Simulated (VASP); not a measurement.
Input of a VASP 6.6.1 run:

INCAR

```
SYSTEM = Al33N32
PREC     = Accurate       ! precision mode
ENCUT    = 520            ! plane-wave cutoff, eV
EDIFF    = 1E-6           ! SCF threshold, eV
ISMEAR   = -1             ! smearing method
SIGMA    = 0.05           ! smearing width, eV
LREAL    = Auto         
LASPH    = .True.         ! aspherical terms in the spheres
NELM     = 200            ! most SCF steps
ALGO     = Normal         ! electronic algorithm
ISIF     = 2              ! what is computed and relaxed
LWAVE    = .False.        ! write WAVECAR
LCHARG   = .True.         ! write CHGCAR
ISPIN    = 2              ! spin polarisation
MAGMOM   = 0 0 0 0 0 0 0 0.182 0 0.182 0 0 0 0 0 0 0 0 0.182 0 0 0 0 0 0 0 0 0 0.182 0 0 0 0.182 0 0 0 0 0 0 0 0 0.182 0.182 0 0 0 0 0 0 0.182 0 0.182 0 0 0 0 0 0.182 0 0 0 0.182 0 0 0 ! initial moments
LORBIT   = 11             ! projections on sites
GGA      = PS             ! functional
LELF     = .True.         ! ELF
LVHAR    = .True.       
NELECT   = 258.0        
ISYM     = 0            
NBANDS   = 172            ! bands
GGA_COMPAT= .False.
```

The input KPOINTS:

```
Automatic mesh
0
Gamma
  1 1 1
  0.25 0.25 0.25
```

The input POSCAR:

```
Al33N32
1.0
    8.7554440000      0.0000000000      0.0000000000
    0.0000000000      8.7554440000      0.0000000000
    0.0000000000      0.0000000000      8.7554440000
Al N
33 32
Direct
    0.9992390000      0.9987250000      0.9982380000
    0.9943550000      0.9939320000      0.4983950000
    0.9943540000      0.4989400000      0.9934590000
    0.0005130000      0.5000690000      0.4996100000
    0.4993980000      0.9939500000      0.9934430000
    0.5005060000      0.0001420000      0.4995930000
    0.5005150000      0.5001420000      0.9995600000
    0.5235960000      0.5229830000      0.5223650000
    0.2503470000      0.2500150000      0.9992050000
    0.2278490000      0.2273890000      0.5205810000
    0.2519010000      0.7563520000      0.9930690000
    0.2507020000      0.7500210000      0.4992890000
    0.7566700000      0.2514790000      0.9930910000
    0.7503910000      0.2503190000      0.4992620000
    0.7517490000      0.7512940000      0.9980560000
    0.7568320000      0.7564840000      0.4979570000
    0.2504190000      0.9997290000      0.2495650000
    0.2520740000      0.9934990000      0.7558260000
    0.2281440000      0.5209320000      0.2268400000
    0.2507840000      0.4996970000      0.7495210000
    0.7567400000      0.9935430000      0.2510000000
    0.7518160000      0.9985300000      0.7507980000
    0.7504470000      0.4997510000      0.2498360000
    0.7569540000      0.4984020000      0.7559530000
    0.0000150000      0.2501530000      0.2496440000
    0.9938600000      0.2515970000      0.7559410000
    0.9938370000      0.7563910000      0.2511890000
    0.9988550000      0.7514030000      0.7508680000
    0.5212090000      0.2279300000      0.2272580000
    0.5000430000      0.2504200000      0.7496150000
    0.4999750000      0.7500830000      0.2499630000
    0.4987790000      0.7565650000      0.7561210000
    0.3762120000      0.3763100000      0.3761020000
    0.1257230000      0.1253950000      0.1249770000
    0.1129460000      0.1125310000      0.6376730000
    0.1129800000      0.6381000000      0.1122900000
    0.1258620000      0.6250140000      0.6245230000
    0.6381690000      0.1127930000      0.1124040000
    0.6252940000      0.1255190000      0.6245410000
    0.6252790000      0.6250150000      0.1250880000
    0.6389790000      0.6386840000      0.6382170000
    0.3755190000      0.3753390000      0.1398870000
    0.3757080000      0.3754560000      0.6096680000
    0.3757300000      0.8754950000      0.1262720000
    0.3757600000      0.8752990000      0.6230790000
    0.8757120000      0.3754450000      0.1262610000
    0.8755460000      0.3753680000      0.6230830000
    0.8755570000      0.8752150000      0.1227340000
    0.8756530000      0.8753220000      0.6267140000
    0.3755020000      0.1403080000      0.3749070000
    0.3757740000      0.1267240000      0.8750520000
    0.3757050000      0.6101520000      0.3750370000
    0.3756630000      0.6235920000      0.8748880000
    0.8757620000      0.1267130000      0.3749900000
    0.8755330000      0.1231320000      0.8748120000
    0.8754940000      0.6235660000      0.3750170000
    0.8756660000      0.6272330000      0.8748480000
    0.1405860000      0.3752870000      0.3748970000
    0.1270780000      0.3754550000      0.8750430000
    0.1270850000      0.8754940000      0.3750120000
    0.1235790000      0.8752210000      0.8747060000
    0.6103460000      0.3755160000      0.3750520000
    0.6239060000      0.3754210000      0.8748240000
    0.6238790000      0.8752460000      0.3749520000
    0.6276210000      0.8753500000      0.8748860000
```

Potentials or basis: VASP PAW PBE potentials, release 64 (Al, N).

The run is started by

```bash
$ cat potpaw_PBE.64/Al/POTCAR potpaw_PBE.64/N/POTCAR > POTCAR
$ mpirun -np 1 vasp_std > vasp.out
```

Problem. Estimate the net moment.

Solution. 0.00 μB per cell.

Problem. What does it give for the largest force?

Solution. 0.155 eV/Å.

Forces in eV/Å, atoms in the order of the input:
```
Al   0.039  0.053  0.065
Al   0.051  0.064  0.065
Al   0.056  0.056  0.076
Al   0.089  0.047  0.046
Al   0.035  0.074  0.089
Al   0.034  0.096  0.046
Al   0.032  0.041  0.112
Al  -0.012  0.004  0.009
Al  -0.015 -0.015  0.133
Al   0.040  0.045  0.040
Al  -0.019 -0.036  0.140
Al  -0.039 -0.040  0.080
Al  -0.054 -0.006  0.141
Al  -0.056 -0.034  0.081
Al  -0.028 -0.011  0.108
Al  -0.027 -0.011  0.115
Al  -0.024  0.121 -0.009
Al  -0.033  0.133 -0.029
Al   0.030  0.043  0.054
Al  -0.048  0.087 -0.039
Al  -0.065  0.140  0.000
Al  -0.037  0.099 -0.008
Al  -0.064  0.084 -0.027
Al  -0.039  0.115 -0.007
Al   0.123 -0.029 -0.023
Al   0.134 -0.023 -0.045
Al   0.139 -0.049 -0.017
Al   0.105 -0.022 -0.019
Al   0.037  0.029  0.038
Al   0.084 -0.043 -0.047
Al   0.089 -0.047 -0.046
Al   0.108 -0.029 -0.030
Al  -0.020 -0.027 -0.033
N   -0.028 -0.019 -0.028
N   -0.059 -0.049  0.040
N   -0.061  0.036 -0.067
N   -0.020 -0.002  0.008
N    0.054 -0.061 -0.070
N    0.010 -0.015  0.006
N    0.009  0.005 -0.021
N   -0.002 -0.005  0.001
N   -0.017 -0.030 -0.043
N   -0.016 -0.027 -0.014
N   -0.032 -0.061 -0.025
N   -0.037 -0.043 -0.021
N   -0.044 -0.043 -0.024
N   -0.019 -0.047 -0.021
N   -0.022 -0.031 -0.027
N   -0.023 -0.030 -0.050
N   -0.019 -0.026 -0.031
N   -0.036 -0.017 -0.068
N   -0.017 -0.019 -0.029
N   -0.034 -0.020 -0.050
N   -0.052 -0.017 -0.047
N   -0.023 -0.011 -0.037
N   -0.018 -0.021 -0.055
N   -0.022 -0.049 -0.033
N   -0.023 -0.027 -0.036
N   -0.016 -0.043 -0.070
N   -0.014 -0.065 -0.048
N   -0.012 -0.033 -0.034
N    0.002 -0.028 -0.030
N   -0.008 -0.049 -0.044
N   -0.009 -0.031 -0.054
N   -0.035 -0.032 -0.037
```

Caveat: the cell carries a net charge on a neutralising background, which shifts energy and pressure; the PAW data sets were made with another functional, which shifts forces and pressure a little.

Cost: the PBEsol single point behind this (65 atoms in its input) took 39 min (wall time) on one MPI rank of virtual AMD Turin. The host was shared with other jobs.
